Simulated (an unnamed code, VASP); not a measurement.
**One calculation of Ta3Au, two programs**

INCAR

```
PREC     = Accurate       # precision mode
ENCUT    = 500            # plane-wave cutoff, eV
EDIFF    = 1E-6           # SCF threshold, eV
ISMEAR   = 0              # smearing method
SIGMA    = 0.1            # smearing width, eV
LREAL    = F              # projectors in reciprocal space
LASPH    = T              # aspherical terms in the spheres
NELM     = 120            # most SCF steps
ALGO     = Normal         # electronic algorithm
ISIF     = 2              # what is computed and relaxed
LWAVE    = F              # write WAVECAR
LCHARG   = F              # write CHGCAR
GGA      = CA             # functional
NBANDS   = 54             # bands
GGA_COMPAT= F
```

KPOINTS

```
Automatic mesh
0
Gamma
  4 4 4
```

File POSCAR:

```
Ta3Au
1.0
    5.2200000000      0.0000000000      0.0000000000
    0.0000000000      5.2200000000      0.0000000000
    0.0000000000      0.0000000000      5.2200000000
Ta Au
6 2
Direct
    0.2500000000      0.0000000000      0.5000000000
    0.5000000000      0.7500000000      0.0000000000
    0.7500000000      0.0000000000      0.5000000000
    0.5000000000      0.2500000000      0.0000000000
    0.0000000000      0.5000000000      0.7500000000
    0.0000000000      0.5000000000      0.2500000000
    0.0000000000      0.0000000000      0.0000000000
    0.5000000000      0.5000000000      0.5000000000
```

Input for the unnamed code:

```yaml
crystal:
  lattice:
    - [5.22, 0.0, 0.0]
    - [0.0, 5.22, 0.0]
    - [0.0, 0.0, 5.22]
  atoms:
    - { symbol: Ta, position: [0.25, 0.0, 0.5] }
    - { symbol: Ta, position: [0.5, 0.75, 0.0] }
    - { symbol: Ta, position: [0.75, 0.0, 0.5] }
    - { symbol: Ta, position: [0.5, 0.25, 0.0] }
    - { symbol: Ta, position: [0.0, 0.5, 0.75] }
    - { symbol: Ta, position: [0.0, 0.5, 0.25] }
    - { symbol: Au, position: [0.0, 0.0, 0.0] }
    - { symbol: Au, position: [0.5, 0.5, 0.5] }
basis:
  ecutwfc: 420
kpoints:
  mp_grid: { grid: [4, 4, 4] }
hamiltonian:
  xc: lda
scf:
  occupations: { method: gaussian, width: 0.1 }
output:
  forces: true
  stress: true
  eigenvalues: true
```

Alike in both runs: task single point; functional LDA; k mesh 4 × 4 × 4; occupations gaussian, width 0.1 eV; no spin polarisation.

|  | VASP | unnamed code |
| --- | --- | --- |
| version | VASP 6.6.1 | unnamed code |
| potentials or method | VASP PAW LDA potentials, release 64 (Ta_pv, Au) | scalar-relativistic, plane waves, PAW |
| plane-wave cutoff (eV) | 500 | 420 |
| valence electrons in the cell | 88 | 116 |

The unnamed code gave:

* gap on the k mesh at the Fermi level (eV): none
* pressure (GPa): -10.4

Question: Which values does VASP return?

Answer: gap on the k mesh at the Fermi level (eV): none; pressure (GPa): -9.7.

LDA's correlation is that of Perdew and Zunger in VASP and of Perdew and Wang (1992) in the unnamed code. A gap of «none» marks a metal or a gap that the smearing closes. VASP's potentials hold 88 valence electrons a cell and the unnamed code's 116, so a difference there can come from the potentials and not from the codes.

Spin-orbit coupling is off throughout.

How long it took:

- unnamed code: 11 s of wall time on 1 thread of an Intel Xeon at 2.5 GHz (Skylake/Cascade Lake), started by `dft run input.yaml --threads 1 --pin off --max-ram 3072MiB --backend cpu --events-out ev --progress --plain --runs-dir out`.

Each time is that of a single run on a shared host, so it is rough. A run may also have computed things that aren't shown. The unnamed code was a development build.
